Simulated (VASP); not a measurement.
Runs of VASP 6.6.1 on InAs. The structure is that of space group F-43m (No. 216), or close to it. The cells are those of the table. 

| cell | gap on the mesh (eV) | pressure (GPa) |
| --- | --- | --- |
| a = 4.136 Å, angles 60.0°, 2 atoms | (b) | 12.3 |
| a = 4.181 Å, angles 60.0°, 2 atoms | 0.15 | (a) |
| a = 4.269 Å, angles 60.0°, 2 atoms | none | (c) |
| a = 4.089 Å, angles 60.0°, 2 atoms | 0.49 | 15.9 |
| a = 4.226 Å, angles 60.0°, 2 atoms | none | 6.5 |

Alike in all rows: task single point; level PBE; potentials or basis VASP PAW PBE potentials, release 64 (In_d, As); no spin polarisation; k mesh 12 × 12 × 12; cutoff (eV) 500; smearing gaussian 0.02 eV.

Question: Fill in the values left out.

Answer: (a) 9.1; (b) 0.32; (c) 4.3.

Caveats: the cell stands under pressure; semilocal functionals underestimate gaps, and a narrow one can read as zero; spin-orbit coupling is left out, which moves the levels of the heavy elements.

A k mesh can miss the band edges, and the runs leave out spin-orbit coupling on As, In.

A gap of «none» marks levels without a gap at the run's occupations.

Timing: 5 timed runs behind this (PBE single point; inputs of 2 atoms) took 18 to 44 s of wall time each (median 30 s), on one MPI rank of Intel Xeon 8481C. Launch command: `mpirun -np 1 vasp_std > vasp.out`. The hosts were shared, so the times are rough.
